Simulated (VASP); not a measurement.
GaAs: single point with PBE

The system is GaAs.

```xyz
2
Lattice="0.0150 2.8317 2.8742 2.9348 -0.0434 2.9326 2.8918 2.8471 -0.0004" Properties=species:S:1:pos:R:3 pbc="T T T"
Ga    0.0903    0.0032   -0.0249
As    4.2909    4.2234    4.3798
```

This cell differs from its parent crystal: atoms moved at random and the cell strained at random.

```
Program             : VASP 6.6.1
Task                : single point
Functional          : PBE
Potentials or basis : VASP PAW PBE potentials, release 64 (Ga_d, As)
Cutoff              : 500 eV
k mesh              : 10 × 10 × 10
Occupations         : gaussian, width 0.03 eV
Spin                : no spin polarisation
```

```yaml
Pressure: -0.2 GPa
Largest_force: 1.525 eV/Å
Band_gap_on_the_k_mesh: 0.04 eV (least direct gap 0.48 eV)
```

Forces on the atoms (eV/Å):
```
Ga  -1.358 -0.388  0.575
As   1.358  0.388 -0.575
```

Stress tensor (GPa, compression positive):
```
-1.05  2.00 -1.92
 2.00  0.67 -2.35
-1.92 -2.35 -0.21
```

Levels at points of the mesh, in eV from the valence-band top:
```csv
k point,band 6,band 7,band 8,band 9,band 10,band 11,band 12,band 13
"(0.00, 0.00, 0.00)",-12.64,-0.96,-0.37,-0.34,0.15,3.20,3.21,3.78
"(0.50, 0.00, 0.00)",-11.15,-6.21,-1.84,-1.20,0.04,3.52,4.59,7.04
"(0.00, 0.50, 0.00)",-11.13,-6.88,-1.66,-0.83,0.78,3.82,5.01,7.43
"(0.50, 0.50, 0.00)",-10.46,-6.95,-2.75,-2.74,1.15,1.37,9.09,9.39
"(0.00, 0.00, 0.50)",-10.92,-7.15,-1.69,-1.05,0.74,4.11,4.70,7.43
"(0.50, 0.00, 0.50)",-10.41,-6.88,-2.94,-2.71,1.07,1.23,9.22,9.36
"(0.00, 0.50, 0.50)",-10.47,-6.84,-3.11,-2.48,0.69,1.87,8.91,9.55
"(0.50, 0.50, 0.50)",-11.15,-6.37,-1.87,-1.03,0.23,3.56,4.71,7.13
```

It took 7 min on 1 thread of Oxide Virtual Turin-like Processor, on a shared host, peak memory 0.45 GiB.

Caveat: the cell differs from its parent crystal (atoms moved at random and the cell strained at random); semilocal functionals underestimate gaps, and a narrow one can read as zero; forces of over 1 eV/Å act on the atoms, so gaps and moduli don't describe the material at rest. A k mesh can miss the band edges.
